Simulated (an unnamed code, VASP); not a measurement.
**RuF2 in VASP and in the unnamed code**

```
CELL_PARAMETERS angstrom
3.22712 0.00000 0.00000
-1.61356 2.79477 0.00000
0.00000 0.00000 28.41758
ATOMIC_POSITIONS crystal
Ru 0.00000 0.00000 0.31671
F 0.33333 0.66667 0.35164
F 0.66667 0.33333 0.28177
```

Alike in both runs: task single point; functional LDA; k mesh 12 × 12 × 1; no spin polarisation.

|  | VASP | unnamed code |
| --- | --- | --- |
| version | VASP 6.6.1 | unnamed code |
| potentials or method | VASP PAW LDA potentials, release 64 (Ru_pv, F) | plane waves, PAW |
| plane-wave cutoff (eV) | 520 | 420 |
| occupations | gaussian, width 0.01 eV | fixed |
| valence electrons in the cell | 28 | 30 |

VASP gave:

```
gap on the k mesh at the Fermi level (eV) : 0.67
rms of the force components (eV/Å)        : 0.312
```

Q: What did the unnamed code give for the same quantities?

A: gap on the k mesh at the Fermi level (eV): 0.68; rms of the force components (eV/Å): 0.335.

LDA's correlation is that of Perdew and Zunger in VASP and of Perdew and Wang (1992) in the unnamed code. Atom by atom the forces differ by 0.023 eV/Å (rms over components). VASP's potentials hold 28 valence electrons a cell and the unnamed code's 30, so a difference there can come from the potentials and not from the codes. The unnamed code's warnings: xc potential rough in thin density.

Time and hardware:

- unnamed code: 2.9 s of wall time on 2 threads of an AMD EPYC 7R13 (Zen 3), started by `dft run input.yaml --threads 2 --pin off --max-ram 18432MiB --backend cpu --events-out ev --progress --plain --runs-dir out`.

Each run was timed once on a shared host, so it is rough. A run may also have computed things that aren't shown. The unnamed code was a development build. These times show the scale of the cost.
